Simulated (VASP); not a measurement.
# H6C2S in VASP: single point with LDA

Aim: the single point of H6C2S with LDA.

All numbers are computed with VASP 6.6.1; they aren't measurements. Logs are shortened: lines on timing, memory, paths and dates and some standing lists are left out, and cuts for length are marked.

### 1 The cell of the first run

The cell holds a disordered packing, 27 atoms: a = 7.767 Å, b = 7.767 Å, c = 7.767 Å, α = 90.00°, β = 90.00°, γ = 90.00°.

### 2 Single point, LDA

The input, INCAR:

```
SYSTEM = H6C2S
PREC     = Accurate       ! precision mode
ENCUT    = 1000           ! plane-wave cutoff, eV
EDIFF    = 1E-6           ! SCF threshold, eV
ISMEAR   = -1             ! smearing method
SIGMA    = 0.02           ! smearing width, eV
LREAL    = Auto         
LASPH    = .TRUE.         ! aspherical terms in the spheres
NELM     = 120            ! most SCF steps
ALGO     = Normal         ! electronic algorithm
ISIF     = 2              ! what is computed and relaxed
LWAVE    = .FALSE.        ! write WAVECAR
LCHARG   = .FALSE.        ! write CHGCAR
GGA      = CA             ! functional
NBANDS   = 49             ! bands
GGA_COMPAT= .FALSE.
```

The input, KPOINTS:

```
regular mesh
0
G
  1 1 1
  0 0 0
```

The input, POSCAR:

```
H6C2S
1.0
    7.7672530000      0.0000000000      0.0000000000
    0.0000000000      7.7672530000      0.0000000000
    0.0000000000      0.0000000000      7.7672530000
S H C
3 18 6
Direct
    0.1069250702     -0.0101682443      0.0992849373
    0.6632431765      0.2724068489      0.2234706066
    0.1204134651      0.6640594616      0.7152465444
    0.0936137276      0.0078256575      0.2729887354
    0.1131662366      0.1627205912      0.0781982095
    0.7130282154      0.1068145400      0.1988568637
    0.5015525331      0.2342099023      0.1683587831
    0.2767179319      0.5895179946      0.6985333902
    0.0417660212      0.5077556557      0.7291558638
    0.5310914839      1.0338208323      0.7635345592
    0.5090427985      0.9177720667      0.5544122900
    0.7454249728      0.8192800718      0.8622542984
    0.7243847430      0.7005108068      0.6550933457
    0.8607952833      0.1579287906      0.8542270871
    0.7405075195      0.2357214777      0.6597187740
    1.1312032337      0.1581120922      0.6832152030
    1.0076647014      0.2386665647      0.4917315777
    0.3562615105      0.5989568170      0.3501031260
    0.5517642459      0.6634468140      0.4727412329
    0.4703786195      0.7496455581      0.0917557661
    0.6647569201      0.8161329423      0.2182257110
    0.5688788975      0.9251237761      0.6828116619
    0.6827813740      0.8095666665      0.7360527317
    0.8634337202      0.1987992356      0.7182466089
    1.0075027592      0.1993825433      0.6274905778
    0.4806657746      0.6657055782      0.3513051896
    0.5410648647      0.7472157586      0.2139952252
```

Potentials or basis: VASP PAW LDA potentials, release 64 (S, H_h, C_h).

The run is started by

```bash
cat potpaw_LDA.64/S/POTCAR potpaw_LDA.64/H_h/POTCAR potpaw_LDA.64/C_h/POTCAR > POTCAR
mpirun -np 1 vasp_gam > vasp.out
```

OUTCAR:

```text
SYSTEM = H6C2S
   PREC = Accurate
   ENCUT = 1000
   EDIFF = 1E-6
   ISMEAR = -1
   LREAL = Auto
   LASPH = .TRUE.
   NELM = 120
   ISIF = 2
   GGA = CA

 ion  position               nearest neighbor table
   1  0.107  0.990  0.099-   5 1.35   4 1.36
   2  0.663  0.272  0.223-   6 1.36   7 1.36
   3  0.120  0.664  0.715-   8 1.35   9 1.36
   4  0.094  0.008  0.273-   1 1.36
   5  0.113  0.163  0.078-   1 1.35
   6  0.713  0.107  0.199-   2 1.36
   7  0.502  0.234  0.168-   2 1.36
   8  0.277  0.590  0.699-   3 1.35
   9  0.042  0.508  0.729-   3 1.36
[... 10 lines left out ...]
  20  0.470  0.750  0.092-  27 1.10
  21  0.665  0.816  0.218-  27 1.10
  22  0.569  0.925  0.683-  10 1.09  11 1.10  23 1.33
  23  0.683  0.810  0.736-  12 1.10  13 1.10  22 1.33
  24  0.863  0.199  0.718-  15 1.10  14 1.10  25 1.32
  25  0.008  0.199  0.627-  17 1.10  16 1.10  24 1.32
  26  0.481  0.666  0.351-  19 1.09  18 1.10  27 1.33
  27  0.541  0.747  0.214-  20 1.10  21 1.10  26 1.33

  LATTYP: Found a simple cubic cell.
 ALAT       =     7.7672530000

  Lattice vectors:

 A1 = (   7.7672530000,   0.0000000000,   0.0000000000)
 A2 = (   0.0000000000,   7.7672530000,   0.0000000000)
 A3 = (   0.0000000000,   0.0000000000,   7.7672530000)

Analysis of symmetry for initial positions (statically):
=====================================================================
 Subroutine PRICEL returns:
 Original cell was already a primitive cell.

 Routine SETGRP: Setting up the symmetry group for a
 simple cubic supercell.

 Subroutine GETGRP returns: Found  1 space group operations
 (whereof  1 operations were pure point group operations)
 out of a pool of 48 trial point group operations.

The static configuration has the point symmetry C_1 .

Analysis of symmetry for dynamics (positions and initial velocities):
=====================================================================
 Subroutine PRICEL returns:
 Original cell was already a primitive cell.

 Routine SETGRP: Setting up the symmetry group for a
 simple cubic supercell.

 Subroutine GETGRP returns: Found  1 space group operations
 (whereof  1 operations were pure point group operations)
 out of a pool of 48 trial point group operations.

The dynamic configuration has the point symmetry C_1 .

 Subroutine INISYM returns: Found  1 space group operations
 (whereof  1 operations are pure point group operations),
 and found     1 'primitive' translations

----------------------------------------------------------------------------------------

                                     Primitive cell

  volume of cell :     468.6001

  direct lattice vectors                    reciprocal lattice vectors
     7.767253000  0.000000000  0.000000000     0.128745645  0.000000000  0.000000000
     0.000000000  7.767253000  0.000000000     0.000000000  0.128745645  0.000000000
     0.000000000  0.000000000  7.767253000     0.000000000  0.000000000  0.128745645

  length of vectors
     7.767253000  7.767253000  7.767253000     0.128745645  0.128745645  0.128745645

  position of ions in fractional coordinates (direct lattice)
     0.106925070  0.989831756  0.099284937
     0.663243177  0.272406849  0.223470607
     0.120413465  0.664059462  0.715246544
     0.093613728  0.007825657  0.272988735
     0.113166237  0.162720591  0.078198210
     0.713028215  0.106814540  0.198856864
[... 19 lines left out ...]
     0.480665775  0.665705578  0.351305190
     0.541064865  0.747215759  0.213995225

  ion indices of the primitive-cell ions
   primitive index   ion index
                 1           1
                 2           2
                 3           3
                 4           4
                 5           5
                 6           6
[... 19 lines left out ...]
                26          26
                27          27

----------------------------------------------------------------------------------------

 KPOINTS: regular mesh

Automatic generation of k-mesh.
 Grid dimensions read from file:
 generate k-points for:    1    1    1

 Generating k-lattice:

  Cartesian coordinates                     Fractional coordinates (reciprocal lattice)
     0.128745645  0.000000000  0.000000000     1.000000000  0.000000000  0.000000000
     0.000000000  0.128745645  0.000000000     0.000000000  1.000000000  0.000000000
     0.000000000  0.000000000  0.128745645     0.000000000  0.000000000  1.000000000

  Length of vectors
     0.128745645  0.128745645  0.128745645

  Shift w.r.t. Gamma in fractional coordinates (k-lattice)
     0.000000000  0.000000000  0.000000000

 Subroutine IBZKPT returns following result:
 ===========================================

 Found      1 irreducible k-points:

 Following reciprocal coordinates:
            Coordinates               Weight
  0.000000  0.000000  0.000000      1.000000
   k-points           NKPTS =      1   k-points in BZ     NKDIM =      1   number of bands    NBANDS=     49
   number of dos      NEDOS =    301   number of ions     NIONS =     27
   total plane-waves  NPLWV = 512000
   dimension x,y,z NGX =    80 NGY =   80 NGZ =   80
   dimension x,y,z NGXF=   160 NGYF=  160 NGZF=  160
   ions per type =               3  18   6
   NGX,Y,Z   is equivalent  to a cutoff of  17.12, 17.12, 17.12 a.u.
   NGXF,Y,Z  is equivalent  to a cutoff of  34.25, 34.25, 34.25 a.u.
 SYSTEM =  H6C2S
   PREC   = accura    normal or accurate (medium, high low for compatibility)
   ISTART =      0    job   : 0-new  1-cont  2-samecut
   ICHARG =      2    charge: 1-file 2-atom 10-const
   ISPIN  =      1    spin polarized calculation?
   LNONCOLLINEAR =      F non collinear calculations
   LSORBIT =      F    spin-orbit coupling
   LASPH  =      T    aspherical Exc in radial PAW
   ENCUT  = 1000.0 eV  73.50 Ry    8.57 a.u.  20.03 20.03 20.03*2*pi/ulx,y,z
   NELM   =    120;   NELMIN=  2; NELMDL= -5     # of ELM steps
   EDIFF  = 0.1E-05   stopping-criterion for ELM
   LREAL  =      T    real-space projection
   EDIFFG = 0.1E-04   stopping-criterion for IOM
   NSW    =      0    number of steps for IOM
   IBRION =     -1    ionic relax: 0-MD 1-quasi-New 2-CG
   NFREE  =      0    steps in history (QN), initial steepest desc. (CG)
   ISIF   =      2    stress and relaxation
   ISYM   =      2    0-nonsym 1-usesym 2-fastsym
   POTIM  = 0.5000    time-step for ionic-motion
   TEBEG  =    0.0;   TEEND  =   0.0 temperature during run
   PSTRESS=    0.0 pullay stress
   NELECT =      60.0000    total number of electrons
   NUPDOWN=      -1.0000    fix difference up-down
   EMIN   =  10.00;   EMAX   =-10.00  energy-range for DOS
   EFERMI =   0.00;   METHOD = LEGACY
   ISMEAR =    -1;   SIGMA  =   0.02  broadening in eV -4-tet -1-fermi 0-gaus
   EFERMI_NEDOS =   21; number of points for ismear=-14 and -15
   IALGO  =     38    algorithm
   IMIX   =      4    mixing-type and parameters
     AMIX     =   0.40;   BMIX     =  1.00
     AMIX_MAG =   1.60;   BMIX_MAG =  1.00
  volume/ion in A,a.u.               =      17.36       117.12
  Fermi-wavevector in a.u.,A,eV,Ry     =   0.825134  1.559277  9.263473  0.680846
  Thomas-Fermi vector in A             =   1.936940
   LORBIT       =      0    0 simple, 1 ext, 2 COOP (PROOUT), +10 PAW based schemes
   GGA     = CA    functional components
   LHFCALC =     F    Hartree Fock is set to
   AEXX    =    0.0000 exact exchange contribution
   IVDW    =     0    specifies the selected vdW correction
   LEPSILON=     F    determine dielectric tensor
   LRPA    =     F    only Hartree local field effects (RPA)
 non-spin polarized calculation
  energy-cutoff  :     1000.00
  volume of cell :      468.60
 maximum number of plane-waves:     16821
   NGX = 41   NGY = 41   NGZ = 41

 number of electron      60.0000000 magnetization

 Free energy of the ion-electron system (eV)
  ---------------------------------------------------
  ext. energy  EPLUGINS =         0.00000000
  ---------------------------------------------------
  free energy    TOTEN  =      -135.66210206 eV

  energy without entropy =     -135.66210206  energy(sigma->0) =     -135.66210206

 E-fermi :  -2.8537     XC(G=0):  -6.0092

 val. band max:       -3.3499338586   @ k =   0.0000   0.0000   0.0000
 cond. band min:       0.7676118532   @ k =   0.0000   0.0000   0.0000
 fundamental gap:      4.1175457118
 Fermi energy:        -2.8537036082

 k-point     1 :       0.0000    0.0000    0.0000
  band No.  band energies     occupation
      1     -16.1376      2.00000
      2     -15.9872      2.00000
      3     -15.8334      2.00000
      4     -15.7673      2.00000
      5     -15.5668      2.00000
      6     -15.4130      2.00000
[... 34 lines left out ...]
     41       3.4583      0.00000
     42       3.6337      0.00000
 [bands above 42 left out]

------------------------ aborting loop because EDIFF is reached ----------------------------------------

  FORCE on cell =-STRESS in cart. coord.  units (eV):
  Direction    XX          YY          ZZ          XY          YZ          ZX
  --------------------------------------------------------------------------------------
  -------------------------------------------------------------------------------------
  Total       -1.5265345     -0.9546872     -1.6568109      0.1400952      0.1917304     -0.0812447
  in kB       -5.2193313     -3.2641441     -5.6647554      0.4789956      0.6555399     -0.2777813
  external PRESSURE =      -4.7160769 kB  Pullay stress =       0.0000000 kB

 VOLUME and BASIS-vectors are now :
 -----------------------------------------------------------------------------
  energy-cutoff  :     1000.00
  volume of cell :      468.60
      direct lattice vectors                 reciprocal lattice vectors
     7.767253000  0.000000000  0.000000000     0.128745645  0.000000000  0.000000000
     0.000000000  7.767253000  0.000000000     0.000000000  0.128745645  0.000000000
     0.000000000  0.000000000  7.767253000     0.000000000  0.000000000  0.128745645

 POSITION                                       TOTAL-FORCE (eV/Angst)
 -----------------------------------------------------------------------------------
      0.83051      7.68827      0.77117        -0.045381      0.018490      0.110157
      5.15158      2.11585      1.73575        -0.089212     -0.130353     -0.101515
      0.93528      5.15792      5.55550        -0.015570     -0.119762      0.049513
      0.72712      0.06078      2.12037         0.022661     -0.015385     -0.104553
      0.87899      1.26389      0.60739        -0.051689      0.020444     -0.010638
      5.53827      0.82966      1.54457         0.051351      0.041447      0.017627
[... 19 lines left out ...]
      3.73345      5.17070      2.72868        -0.016592      0.025612     -0.167782
      4.20259      5.80381      1.66216        -0.059175     -0.049820      0.017020
 -----------------------------------------------------------------------------------
    total drift:                                0.012638      0.009416     -0.000013

  FREE ENERGIE OF THE ION-ELECTRON SYSTEM (eV)
  ---------------------------------------------------
  free  energy   TOTEN  =      -135.6621020614 eV

  energy  without entropy=     -135.6621020614  energy(sigma->0) =     -135.66210206
```

Wall time 60 s (1 thread of Intel Xeon Platinum 8559C (Emerald Rapids), shared host); peak memory 0.71 GiB.

Results:

* Free energy: -135.6621 eV
* Pressure: -0.5 GPa
* Largest force: 0.252 eV/Å

Forces in eV/Å, atoms in the order of the input:
```
S   -0.045  0.018  0.110
S   -0.089 -0.130 -0.102
S   -0.016 -0.120  0.050
H    0.023 -0.015 -0.105
H   -0.052  0.020 -0.011
H    0.051  0.041  0.018
H    0.135  0.076  0.084
H    0.005  0.003  0.007
H    0.059  0.099 -0.063
H   -0.019  0.063  0.125
H    0.050 -0.019  0.130
H   -0.014 -0.016  0.035
H   -0.059  0.139  0.060
H   -0.001  0.064 -0.175
H   -0.009  0.035 -0.003
H   -0.103  0.034 -0.074
H    0.027  0.021  0.016
H   -0.010 -0.001 -0.030
H    0.036 -0.061  0.024
H    0.018  0.049  0.041
H   -0.053 -0.047  0.000
C    0.012 -0.213 -0.133
C   -0.032  0.022 -0.047
C   -0.023 -0.053  0.228
C    0.186  0.015 -0.035
C   -0.017  0.026 -0.168
C   -0.059 -0.050  0.017
```

Caveat: the k points lie up to 0.81 Å⁻¹ apart, too coarse for converged energies, forces and pressures.
